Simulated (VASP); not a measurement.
# InSb (F-43m) in VASP: single point with LDA

Aim: the single point of InSb with LDA.

Program: VASP 6.6.1. These are calculated values, not measurements. Logs are shortened: lines on timing, memory, paths and dates and some standing lists are left out, and cuts for length are marked.

## (1) The cell of the first run

Symmetry: F-43m, No. 216, cubic system. Conventional cell: a = 6.450 Å, b = 6.450 Å, c = 6.450 Å, α = 90.00°, β = 90.00°, γ = 90.00°. Within 3.7 Å of In (site symmetry -43m) lie 4 Sb at 2.79 Å. Sb (site symmetry -43m) has 4 In at 2.79 Å within 3.7 Å.

## (2) Single point, LDA

INCAR reads:

```
SYSTEM = InSb
PREC = Accurate ; ENCUT = 500
EDIFF = 1E-6 ; ISMEAR = 0
SIGMA = 0.1 ; LREAL = .False.
LASPH = .True. ; NELM = 120
ALGO = Normal ; ISIF = 2
LWAVE = .False. ; LCHARG = .True.
GGA = CA ; LELF = .True.
LVHAR = .True. ; NBANDS = 16
GGA_COMPAT = .False.
```

KPOINTS reads:

```
regular mesh
0
Gamma
  12 12 12
  0 0 0
```

POSCAR reads:

```
InSb
1.0
    0.0000000000      3.2251838683      3.2251838683
    3.2251838683      0.0000000000      3.2251838683
    3.2251838683      3.2251838683      0.0000000000
In Sb
1 1
Direct
    0.0000000000      0.0000000000      0.0000000000
    0.2500000000      0.2500000000      0.2500000000
```

Potentials or basis: VASP PAW LDA potentials, release 64 (In_d, Sb).

Run with:

```
$ cat potpaw_LDA.64/In_d/POTCAR potpaw_LDA.64/Sb/POTCAR > POTCAR
$ mpirun -np 1 vasp_std > vasp.out
```

OUTCAR:

```text
SYSTEM = InSb
   PREC = Accurate
   ENCUT = 500
   EDIFF = 1E-6
   ISMEAR = 0
   LREAL = .False.
   LASPH = .True.
   NELM = 120
   ISIF = 2
   GGA = CA

 ion  position               nearest neighbor table
   1  0.000  0.000  0.000-   2 2.79   2 2.79   2 2.79   2 2.79
   2  0.250  0.250  0.250-   1 2.79   1 2.79   1 2.79   1 2.79

  LATTYP: Found a face centered cubic cell.
 ALAT       =     6.4503677366

  Lattice vectors:

 A1 = (   0.0000000000,   3.2251838683,   3.2251838683)
 A2 = (   3.2251838683,   0.0000000000,   3.2251838683)
 A3 = (   3.2251838683,   3.2251838683,   0.0000000000)

Analysis of symmetry for initial positions (statically):
=====================================================================
 Subroutine PRICEL returns:
 Original cell was already a primitive cell.

 Routine SETGRP: Setting up the symmetry group for a
 face centered cubic supercell.

 Subroutine GETGRP returns: Found 24 space group operations
 (whereof 24 operations were pure point group operations)
 out of a pool of 48 trial point group operations.

The static configuration has the point symmetry T_d .

Analysis of symmetry for dynamics (positions and initial velocities):
=====================================================================
 Subroutine PRICEL returns:
 Original cell was already a primitive cell.

 Routine SETGRP: Setting up the symmetry group for a
 face centered cubic supercell.

 Subroutine GETGRP returns: Found 24 space group operations
 (whereof 24 operations were pure point group operations)
 out of a pool of 48 trial point group operations.

The dynamic configuration has the point symmetry T_d .

 Subroutine INISYM returns: Found 24 space group operations
 (whereof 24 operations are pure point group operations),
 and found     1 'primitive' translations

----------------------------------------------------------------------------------------

                                     Primitive cell

  volume of cell :      67.0955

  direct lattice vectors                    reciprocal lattice vectors
     0.000000000  3.225183868  3.225183868    -0.155029921  0.155029921  0.155029921
     3.225183868  0.000000000  3.225183868     0.155029921 -0.155029921  0.155029921
     3.225183868  3.225183868  0.000000000     0.155029921  0.155029921 -0.155029921

  length of vectors
     4.561098768  4.561098768  4.561098768     0.268519700  0.268519700  0.268519700

  position of ions in fractional coordinates (direct lattice)
     0.000000000  0.000000000  0.000000000
     0.250000000  0.250000000  0.250000000

  ion indices of the primitive-cell ions
   primitive index   ion index
                 1           1
                 2           2

----------------------------------------------------------------------------------------

 KPOINTS: regular mesh

Automatic generation of k-mesh.
 Grid dimensions read from file:
 generate k-points for:   12   12   12

 Generating k-lattice:

  Cartesian coordinates                     Fractional coordinates (reciprocal lattice)
    -0.012919160  0.012919160  0.012919160     0.083333333  0.000000000  0.000000000
     0.012919160 -0.012919160  0.012919160     0.000000000  0.083333333  0.000000000
     0.012919160  0.012919160 -0.012919160     0.000000000  0.000000000  0.083333333

  Length of vectors
     0.022376642  0.022376642  0.022376642

  Shift w.r.t. Gamma in fractional coordinates (k-lattice)
     0.000000000  0.000000000  0.000000000

 Subroutine IBZKPT returns following result:
 ===========================================

 Found     72 irreducible k-points:

 Following reciprocal coordinates:
            Coordinates               Weight
  0.000000  0.000000  0.000000      1.000000
  0.083333  0.000000  0.000000      8.000000
  0.166667  0.000000  0.000000      8.000000
  0.250000  0.000000  0.000000      8.000000
  0.333333  0.000000  0.000000      8.000000
  0.416667  0.000000  0.000000      8.000000
[... 16 lines left out ...]
  0.500000  0.166667  0.000000     24.000000
 -0.416667  0.166667  0.000000     24.000000
 [... further k-points ...]
   k-points           NKPTS =     72   k-points in BZ     NKDIM =     72   number of bands    NBANDS=     16
   number of dos      NEDOS =    301   number of ions     NIONS =      2
   total plane-waves  NPLWV =  46656
   dimension x,y,z NGX =    36 NGY =   36 NGZ =   36
   dimension x,y,z NGXF=    72 NGYF=   72 NGZF=   72
   ions per type =               1   1
   NGX,Y,Z   is equivalent  to a cutoff of  13.12, 13.12, 13.12 a.u.
   NGXF,Y,Z  is equivalent  to a cutoff of  26.24, 26.24, 26.24 a.u.
 SYSTEM =  InSb
   PREC   = accura    normal or accurate (medium, high low for compatibility)
   ISTART =      0    job   : 0-new  1-cont  2-samecut
   ICHARG =      2    charge: 1-file 2-atom 10-const
   ISPIN  =      1    spin polarized calculation?
   LNONCOLLINEAR =      F non collinear calculations
   LSORBIT =      F    spin-orbit coupling
   LASPH  =      T    aspherical Exc in radial PAW
   ENCUT  =  500.0 eV  36.75 Ry    6.06 a.u.   8.32  8.32  8.32*2*pi/ulx,y,z
   NELM   =    120;   NELMIN=  2; NELMDL= -5     # of ELM steps
   EDIFF  = 0.1E-05   stopping-criterion for ELM
   LREAL  =      F    real-space projection
   EDIFFG = 0.1E-04   stopping-criterion for IOM
   NSW    =      0    number of steps for IOM
   IBRION =     -1    ionic relax: 0-MD 1-quasi-New 2-CG
   NFREE  =      0    steps in history (QN), initial steepest desc. (CG)
   ISIF   =      2    stress and relaxation
   ISYM   =      2    0-nonsym 1-usesym 2-fastsym
   POTIM  = 0.5000    time-step for ionic-motion
   TEBEG  =    0.0;   TEEND  =   0.0 temperature during run
   PSTRESS=    0.0 pullay stress
   NELECT =      18.0000    total number of electrons
   NUPDOWN=      -1.0000    fix difference up-down
   EMIN   =  10.00;   EMAX   =-10.00  energy-range for DOS
   EFERMI =   0.00;   METHOD = LEGACY
   ISMEAR =     0;   SIGMA  =   0.10  broadening in eV -4-tet -1-fermi 0-gaus
   EFERMI_NEDOS =   21; number of points for ismear=-14 and -15
   IALGO  =     38    algorithm
   IMIX   =      4    mixing-type and parameters
     AMIX     =   0.40;   BMIX     =  1.00
     AMIX_MAG =   1.60;   BMIX_MAG =  1.00
  volume/ion in A,a.u.               =      33.55       226.39
  Fermi-wavevector in a.u.,A,eV,Ry     =   1.055847  1.995262 15.167964  1.114814
  Thomas-Fermi vector in A             =   2.191061
   LORBIT       =      0    0 simple, 1 ext, 2 COOP (PROOUT), +10 PAW based schemes
   GGA     = CA    functional components
   LHFCALC =     F    Hartree Fock is set to
   AEXX    =    0.0000 exact exchange contribution
   IVDW    =     0    specifies the selected vdW correction
   LEPSILON=     F    determine dielectric tensor
   LRPA    =     F    only Hartree local field effects (RPA)
 non-spin polarized calculation
 Gauss-broadening in eV      SIGMA  =   0.10
  energy-cutoff  :      500.00
  volume of cell :       67.10
 maximum number of plane-waves:      1731
 NGX is ok and might be reduce to    36

 number of electron      17.9999996 magnetization

 Free energy of the ion-electron system (eV)
  ---------------------------------------------------
  ext. energy  EPLUGINS =         0.00000000
  ---------------------------------------------------
  free energy    TOTEN  =        -8.21677897 eV

  energy without entropy =       -8.21663628  energy(sigma->0) =       -8.21670762

 E-fermi :   5.0850     XC(G=0):  -9.0483

 val. band max:        5.0318179317   @ k =   0.0000   0.0000   0.0000
 cond. band min:       5.4761410909   @ k =   0.5000   0.0000   0.0000
 fundamental gap:      0.4443231592
 Fermi energy:         5.0850102219

 k-point     1 :       0.0000    0.0000    0.0000
  band No.  band energies     occupation
      1      -9.5554      2.00000
      2      -9.5554      2.00000
      3      -9.5554      2.00000
      4      -9.4643      2.00000
      5      -9.4643      2.00000
      6      -5.8262      2.00000
[... 8 lines left out ...]
     15      13.3185      0.00000
     16      13.3185      0.00000

 k-point     2 :       0.0833    0.0000    0.0000
  band No.  band energies     occupation
      1      -9.5591      2.00000
      2      -9.5538      2.00000
      3      -9.5538      2.00000
      4      -9.4645      2.00000
      5      -9.4645      2.00000
      6      -5.7613      2.00000
[... 8 lines left out ...]
     15      12.7568      0.00000
     16      12.7568      0.00000

 k-point     3 :       0.1667    0.0000    0.0000
  band No.  band energies     occupation
      1      -9.5689      2.00000
      2      -9.5496      2.00000
      3      -9.5496      2.00000
      4      -9.4647      2.00000
      5      -9.4647      2.00000
      6      -5.5716      2.00000
[... 8 lines left out ...]
     15      12.3172      0.00000
     16      12.3172      0.00000

 k-point     4 :       0.2500    0.0000    0.0000
  band No.  band energies     occupation
      1      -9.5822      2.00000
      2      -9.5443      2.00000
      3      -9.5443      2.00000
      4      -9.4646      2.00000
      5      -9.4646      2.00000
      6      -5.2745      2.00000
[... 8 lines left out ...]
     15      12.2885      0.00000
     16      12.2885      0.00000
[... 324 lines left out ...]
 k-point    22 :       0.4167    0.1667    0.0000
  band No.  band energies     occupation
      1      -9.6097      2.00000
      2      -9.5323      2.00000
      3      -9.5293      2.00000
      4      -9.4706      2.00000
      5      -9.4604      2.00000
      6      -4.5907      2.00000
[... 8 lines left out ...]
     15      13.5797      0.00000
     16      14.2399      0.00000

 k-point    23 :       0.5000    0.1667    0.0000
  band No.  band energies     occupation
      1      -9.6143      2.00000
      2      -9.5310      2.00000
      3      -9.5279      2.00000
      4      -9.4686      2.00000
      5      -9.4614      2.00000
      6      -4.3092      2.00000
[... 8 lines left out ...]
     15      13.9830      0.00000
     16      14.2673      0.00000

 k-point    24 :      -0.4167    0.1667    0.0000
  band No.  band energies     occupation
      1      -9.6139      2.00000
      2      -9.5310      2.00000
      3      -9.5289      2.00000
      4      -9.4662      2.00000
      5      -9.4634      2.00000
      6      -4.2644      2.00000
[... 8 lines left out ...]
     15      13.2433      0.00000
     16      13.5222      0.00000

 [... further k-points ...]

------------------------ aborting loop because EDIFF is reached ----------------------------------------

  FORCE on cell =-STRESS in cart. coord.  units (eV):
  Direction    XX          YY          ZZ          XY          YZ          ZX
  --------------------------------------------------------------------------------------
  -------------------------------------------------------------------------------------
  Total        0.0311695      0.0311695      0.0311695      0.0000000      0.0000000      0.0000000
  in kB        0.7442992      0.7442992      0.7442992      0.0000000      0.0000000      0.0000000
  external PRESSURE =       0.7442992 kB  Pullay stress =       0.0000000 kB

 VOLUME and BASIS-vectors are now :
 -----------------------------------------------------------------------------
  energy-cutoff  :      500.00
  volume of cell :       67.10
      direct lattice vectors                 reciprocal lattice vectors
     0.000000000  3.225183868  3.225183868    -0.155029921  0.155029921  0.155029921
     3.225183868  0.000000000  3.225183868     0.155029921 -0.155029921  0.155029921
     3.225183868  3.225183868  0.000000000     0.155029921  0.155029921 -0.155029921

 POSITION                                       TOTAL-FORCE (eV/Angst)
 -----------------------------------------------------------------------------------
      0.00000      0.00000      0.00000        -0.000000     -0.000000     -0.000000
      1.61259      1.61259      1.61259         0.000000      0.000000      0.000000
 -----------------------------------------------------------------------------------
    total drift:                               -0.000000     -0.000000     -0.000000

  FREE ENERGIE OF THE ION-ELECTRON SYSTEM (eV)
  ---------------------------------------------------
  free  energy   TOTEN  =        -8.2167789678 eV

  energy  without entropy=       -8.2166362767  energy(sigma->0) =       -8.21670762
```

Wall time 76 s (1 thread of Intel Xeon 8481C, shared host); peak memory 0.22 GiB.

Results:

* Free energy: -8.2168 eV
* Pressure: 0.1 GPa
* Band gap on the k mesh: zero (filled and empty bands touch)

Levels at points of the mesh, in eV from the Fermi level:
```tsv
k point	band 6	band 7	band 8	band 9	band 10	band 11	band 12	band 13
(0.00, 0.00, 0.00)	-10.91	-0.34	-0.05	-0.05	-0.05	2.85	2.85	2.85
(0.50, 0.00, 0.00)	-9.51	-5.79	-1.09	-1.09	0.39	3.72	3.72	5.88
(0.50, 0.50, 0.00)	-8.88	-6.09	-2.37	-2.37	1.17	1.19	8.07	8.07
```

Caveat: semilocal functionals underestimate gaps, and a narrow one can read as zero; spin-orbit coupling is left out, which moves the levels of the heavy elements.

The gap in the log of VASP goes by the Fermi energy; the results here count the filled bands.